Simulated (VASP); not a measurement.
A run of VASP 6.6.1 is set up as follows.

Contents of INCAR:

```
PREC     = Accurate       # precision mode
ENCUT    = 500            # plane-wave cutoff, eV
EDIFF    = 1E-6           # SCF threshold, eV
ISMEAR   = -1             # smearing method
SIGMA    = 0.02           # smearing width, eV
LREAL    = F              # projectors in reciprocal space
LASPH    = T              # aspherical terms in the spheres
NELM     = 120            # most SCF steps
ALGO     = Normal         # electronic algorithm
ISIF     = 2              # what is computed and relaxed
LWAVE    = F              # write WAVECAR
LCHARG   = F              # write CHGCAR
GGA      = PE             # functional
NBANDS   = 17             # bands
GGA_COMPAT= F
```

The input KPOINTS:

```
Automatic mesh
0
Gamma
  8 8 8
```

File POSCAR:

```
SnTe
1.0
    0.0425244045      3.2318547388      3.2318547388
    3.2318547388      0.0425244045      3.2318547388
    3.2318547388      3.2318547388      0.0425244045
Sn Te
1 1
Direct
    0.0000000000      0.0000000000      0.0000000000
    0.5000000000      0.5000000000      0.5000000000
```

Potentials or basis: VASP PAW PBE potentials, release 64 (Sn_d, Te).

Command:

```bash
$ cat potpaw_PBE.64/Sn_d/POTCAR potpaw_PBE.64/Te/POTCAR > POTCAR
$ mpirun -np 1 vasp_std > vasp.out
```

(1) Predict the pressure.

(2) What does it give for the band gap on the k mesh?

Results:

(1) -0.3 GPa.

(2) zero (bands 10 and 11 overlap by 0.08 eV).

Caveat: the cell differs from its parent crystal (strain along [111] +2.0%); semilocal functionals underestimate gaps, and a narrow one can read as zero; spin-orbit coupling is left out, which moves the levels of the heavy elements.

Time and hardware: the PBE single point behind this (2 atoms in its input) needed 73 s of wall time on one MPI rank of Intel Xeon 8481C. The host was shared with other jobs, which can slow a run.
